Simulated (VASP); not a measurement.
NiO: single point with RPBE+U

NiO:

```
Ni O
1.0
     0.00000    2.10057    2.10057
     2.10057    0.00000    2.10057
     2.10057    2.10057    0.00000
Ni O
1 1
Cartesian
  0.0000 0.0000 0.0000
  2.1006 2.1006 2.1006
```

- Program: VASP 6.6.1
- Task: single point
- Functional: RPBE
- Potentials or basis: VASP PAW PBE potentials, release 64 (Ni_sv_GW, O)
- Cutoff: 700 eV
- k mesh: 7 × 7 × 7
- Occupations: fermi-dirac, width 0.1 eV
- Spin: no spin polarisation
- Hubbard terms: Ni d U = 3.1 eV

```json
{"Pressure": "0.4 GPa", "Band gap on the k mesh": "zero (bands 12 and 13 overlap by 2.62 eV)"}
```

Levels at points of the mesh, in eV from the Fermi level:
```csv
k point,band 9,band 10,band 11,band 12,band 13,band 14,band 15,band 16
"(0.00, 0.00, 0.00)",-2.67,-2.67,-2.67,-1.45,-1.45,1.60,17.82,18.71
```

Eigenvalues of the final occupation matrices:
```
    site  spin  trace               eigenvalues
site 1 d     1   3.96  0.60 0.60 0.92 0.92 0.92
site 1 d     2   3.96  0.60 0.60 0.92 0.92 0.92
```

Wall time 16 s on 1 thread of AMD EPYC 7R13 Processor (Zen 3), on a shared host, peak memory 0.14 GiB.

Caveat: the k points lie up to 0.37 Å⁻¹ apart, too coarse for converged energies and pressures of a metal; the PAW data sets were made with another functional, which shifts forces and pressure a little; the run has no spin polarisation; U without spin polarisation on a metal has little footing. Spin polarisation is off, so any magnetic state and its effect on volume and gap are missing.
